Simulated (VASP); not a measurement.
# HfPtSe2S2 (an interface model) in VASP: single point with LDA

Aim: the single point of HfPtSe2S2 (an interface model) with LDA.

Everything below comes from runs of VASP 6.6.1. Logs are shortened: lines on timing, memory, paths and dates and some standing lists are left out, and cuts for length are marked.

## Step 1: The cell of the first run

The cell holds layers of an interface, 6 atoms: a = 3.619 Å, b = 3.619 Å, c = 23.500 Å, α = 90.00°, β = 90.00°, γ = 120.00°.

## Step 2: Single point, LDA

The input, INCAR:

```
SYSTEM = HfPtSe2S2
ALGO = Normal
DIPOL = 0.5 0.5 0.503
EDIFF = 1E-6
ENCUT = 400
GGA_COMPAT = .FALSE.
IDIPOL = 3
ISIF = 2
ISMEAR = 0
LASPH = .TRUE.
LCHARG = .FALSE.
LDIPOL = .TRUE.
LREAL = .FALSE.
LWAVE = .FALSE.
NBANDS = 31
NELM = 120
NELMDL = -8
PREC = Accurate
SIGMA = 0.04
```

The input, KPOINTS:

```
k-points
0
G
  12 12 1
  0 0 0
```

The input, POSCAR:

```
HfPtSe2S2
1.0
    3.6188203052      0.0000000000      0.0000000000
   -1.8094101526      3.1339903160      0.0000000000
    0.0000000000      0.0000000000     23.5000000000
S Hf Se Pt
2 1 2 1
Direct
    0.3333333333      0.6666666667      0.3213697367
    0.6666666667      0.3333333333      0.4417566102
    0.0000000000      0.0000000000      0.3814397033
    0.0000000000      0.0000000000      0.5676512508
    0.3333333333      0.6666666667      0.6803654915
    0.6666666667      0.3333333333      0.6240129523
```

Potentials or basis: VASP PAW LDA potentials, release 64 (S, Hf_pv, Se, Pt).

The run is started by

```sh
> cat potpaw_LDA.64/S/POTCAR potpaw_LDA.64/Hf_pv/POTCAR potpaw_LDA.64/Se/POTCAR potpaw_LDA.64/Pt/POTCAR > POTCAR
> mpirun -np 1 vasp_std > vasp.out
```

OUTCAR:

```text
SYSTEM = HfPtSe2S2
   EDIFF = 1E-6
   ENCUT = 400
   ISIF = 2
   ISMEAR = 0
   LASPH = .TRUE.
   LREAL = .FALSE.
   NELM = 120
   NELMDL = -8
   PREC = Accurate

 ion  position               nearest neighbor table
   1  0.333  0.667  0.321-   3 2.52   3 2.52   3 2.52
   2  0.667  0.333  0.442-   3 2.52   3 2.52   3 2.52
   3  0.000  0.000  0.381-   1 2.52   1 2.52   1 2.52   2 2.52   2 2.52   2 2.52
   4  0.000  0.000  0.568-   6 2.47   6 2.47   6 2.47
   5  0.333  0.667  0.680-   6 2.47   6 2.47   6 2.47
   6  0.667  0.333  0.624-   5 2.47   5 2.47   5 2.47   4 2.47   4 2.47   4 2.47

  LATTYP: Found a hexagonal cell.
 ALAT       =     3.6188203052
 C/A-ratio  =     6.4938289327

  Lattice vectors:

 A1 = (   3.6188203052,   0.0000000000,   0.0000000000)
 A2 = (  -1.8094101526,   3.1339903160,   0.0000000000)
 A3 = (   0.0000000000,   0.0000000000,  23.5000000000)

Analysis of symmetry for initial positions (statically):
=====================================================================
 Subroutine PRICEL returns:
 Original cell was already a primitive cell.

 Routine SETGRP: Setting up the symmetry group for a
 hexagonal supercell.

 Subroutine GETGRP returns: Found  6 space group operations
 (whereof  6 operations were pure point group operations)
 out of a pool of 24 trial point group operations.

The static configuration has the point symmetry C_3v.

Analysis of symmetry for dynamics (positions and initial velocities):
=====================================================================
 Subroutine PRICEL returns:
 Original cell was already a primitive cell.

 Routine SETGRP: Setting up the symmetry group for a
 hexagonal supercell.

 Subroutine GETGRP returns: Found  6 space group operations
 (whereof  6 operations were pure point group operations)
 out of a pool of 24 trial point group operations.

The dynamic configuration has the point symmetry C_3v.

 Subroutine INISYM returns: Found  6 space group operations
 (whereof  6 operations are pure point group operations),
 and found     1 'primitive' translations

----------------------------------------------------------------------------------------

                                     Primitive cell

  volume of cell :     266.5217

  direct lattice vectors                    reciprocal lattice vectors
     3.618820305  0.000000000  0.000000000     0.276333146  0.159541016  0.000000000
    -1.809410153  3.133990316  0.000000000     0.000000000  0.319082033  0.000000000
     0.000000000  0.000000000 23.500000000     0.000000000  0.000000000  0.042553191

  length of vectors
[... 97 lines left out ...]
   EMIN   =  10.00;   EMAX   =-10.00  energy-range for DOS
   EFERMI =   0.00;   METHOD = LEGACY
   ISMEAR =     0;   SIGMA  =   0.04  broadening in eV -4-tet -1-fermi 0-gaus
   EFERMI_NEDOS =   21; number of points for ismear=-14 and -15
   IALGO  =     38    algorithm
   IMIX   =      4    mixing-type and parameters
     AMIX     =   0.40;   BMIX     =  1.00
     AMIX_MAG =   1.60;   BMIX_MAG =  1.00
  volume/ion in A,a.u.               =      44.42       299.76
  Fermi-wavevector in a.u.,A,eV,Ry     =   0.898080  1.697125 10.973740  0.806547
  Thomas-Fermi vector in A             =   2.020744
   LORBIT       =      0    0 simple, 1 ext, 2 COOP (PROOUT), +10 PAW based schemes
   GGA     = CA    functional components
   LHFCALC =     F    Hartree Fock is set to
   AEXX    =    0.0000 exact exchange contribution
   IVDW    =     0    specifies the selected vdW correction
   LEPSILON=     F    determine dielectric tensor
   LRPA    =     F    only Hartree local field effects (RPA)
 non-spin polarized calculation
 Gauss-broadening in eV      SIGMA  =   0.04
  energy-cutoff  :      400.00
  volume of cell :      266.52
 maximum number of plane-waves:      4868
 NGX is ok and might be reduce to    24
   NGX = 11   NGY = 11   NGZ = 77

 dipolmoment           0.000000      0.000000      0.000057 electrons x Angstroem

 number of electron      44.0000002 magnetization

 dipolmoment           0.000000      0.000000     -0.003866 electrons x Angstroem

 Free energy of the ion-electron system (eV)
  ---------------------------------------------------
  ext. energy  EPLUGINS =         0.00000000
  ---------------------------------------------------
  free energy    TOTEN  =       -41.63837540 eV

  energy without entropy =      -41.63837540  energy(sigma->0) =      -41.63837540

 E-fermi :  -0.5560     XC(G=0):  -5.4504

 val. band max:       -0.8225064141   @ k =   0.0833   0.0000   0.0000
 cond. band min:      -0.3193825460   @ k =   0.5000   0.0000   0.0000
 fundamental gap:      0.5031238680
 Fermi energy:        -0.5560058210

 k-point     1 :       0.0000    0.0000    0.0000
  band No.  band energies     occupation
      1     -31.9332      2.00000
      2     -31.8145      2.00000
      3     -31.8145      2.00000
      4     -15.3628      2.00000
      5     -14.4208      2.00000
      6     -13.4570      2.00000
[... 635 lines left out ...]
     30       5.3579      0.00000
     31       6.5500      0.00000

------------------------ aborting loop because EDIFF is reached ----------------------------------------

 vacuum level on the upper side and lower side of the slab       (xc-potential included)        -0.231        -0.158

  FORCE on cell =-STRESS in cart. coord.  units (eV):
  Direction    XX          YY          ZZ          XY          YZ          ZX
  --------------------------------------------------------------------------------------
  -------------------------------------------------------------------------------------
  Total        0.1353050      0.1353050     -0.0087269      0.0000000      0.0000000     -0.0000000
  in kB        0.8133770      0.8133770     -0.0524613      0.0000000      0.0000000     -0.0000000
  external PRESSURE =       0.5247642 kB  Pullay stress =       0.0000000 kB

 VOLUME and BASIS-vectors are now :
 -----------------------------------------------------------------------------
  energy-cutoff  :      400.00
  volume of cell :      266.52
      direct lattice vectors                 reciprocal lattice vectors
     3.618820305  0.000000000  0.000000000     0.276333146  0.159541016  0.000000000
    -1.809410153  3.133990316  0.000000000     0.000000000  0.319082033  0.000000000
     0.000000000  0.000000000 23.500000000     0.000000000  0.000000000  0.042553191

 POSITION                                       TOTAL-FORCE (eV/Angst)
 -----------------------------------------------------------------------------------
     -0.00000      2.08933      7.55219         0.000000      0.000000      0.035977
      1.80941      1.04466     10.38128        -0.000000     -0.000000     -0.036553
      0.00000      0.00000      8.96383        -0.000000     -0.000000      0.001270
      0.00000      0.00000     13.33980         0.000000     -0.000000     -0.057004
     -0.00000      2.08933     15.98859        -0.000000      0.000000      0.057160
      1.80941      1.04466     14.66430        -0.000000     -0.000000     -0.000848
 -----------------------------------------------------------------------------------
    total drift:                                0.000000      0.000000      0.000599

  FREE ENERGIE OF THE ION-ELECTRON SYSTEM (eV)
  ---------------------------------------------------
  free  energy   TOTEN  =       -41.6383754021 eV

  energy  without entropy=      -41.6383754021  energy(sigma->0) =      -41.63837540

 vacuum level on the upper side and lower side of the slab         4.807         4.886
```

OSZICAR:

```text
N       E                     dE             d eps       ncg     rms          rms(c)
DAV:   1     0.234517162531E+03    0.23452E+03   -0.16984E+04  1330   0.945E+02
DAV:   2    -0.221035319965E+02   -0.25662E+03   -0.24844E+03  1527   0.216E+02
DAV:   3    -0.437605610572E+02   -0.21657E+02   -0.21250E+02  1454   0.619E+01
DAV:   4    -0.443592242355E+02   -0.59866E+00   -0.59677E+00  1567   0.113E+01
[... 21 lines left out ...]
DAV:  26    -0.416383658133E+02   -0.88958E-05   -0.60609E-07  1027   0.281E-03    0.272E-03
DAV:  27    -0.416383677464E+02   -0.19332E-05   -0.20795E-07   956   0.185E-03    0.837E-04
DAV:  28    -0.416383715147E+02   -0.37683E-05   -0.20475E-07   897   0.277E-03    0.984E-04
DAV:  29    -0.416383747227E+02   -0.32080E-05   -0.17078E-07   885   0.146E-03    0.123E-03
DAV:  30    -0.416383754021E+02   -0.67931E-06   -0.42660E-08   890   0.816E-04
   1 F= -.41638375E+02 E0= -.41638375E+02  d E =-.298261E-18
```

stdout:

```text
POSCAR found type information on POSCAR S HfSePt
 POSCAR found :  4 types and       6 ions
 scaLAPACK will be used
 LDA part: xc-table for (Slater(with rela. corr.)+CA(PZ))
 , standard interpolation
 POSCAR, INCAR and KPOINTS ok, starting setup
 FFT: planning ... GRIDC
 FFT: planning ... GRID_SOFT
 FFT: planning ... GRID
 WAVECAR not read
 entering main loop
```

Wall time 4.6 min (1 thread of Intel Xeon (Emerald Rapids), shared host); peak memory 0.32 GiB.

What came out:

* Free energy: -41.6384 eV
* Largest force: 0.057 eV/Å
* Band gap on the k mesh: 0.50 eV (least direct gap 1.21 eV)

Forces on the atoms (eV/Å):
```
S    0.000  0.000  0.036
S    0.000  0.000 -0.037
Hf   0.000  0.000  0.001
Se   0.000  0.000 -0.057
Se   0.000  0.000  0.057
Pt   0.000  0.000 -0.001
```

Levels at points of the mesh, in eV from the valence-band top:
```csv
k point,band 19,band 20,band 21,band 22,band 23,band 24,band 25,band 26
"(0.00, 0.00, 0.00)",-0.71,-0.45,-0.01,-0.01,1.23,1.23,2.09,3.08
"(0.50, 0.00, 0.00)",-2.03,-1.95,-1.75,-1.63,0.50,2.49,2.75,3.33
```

Caveat: spin-orbit coupling is left out, which moves the levels of the heavy elements.
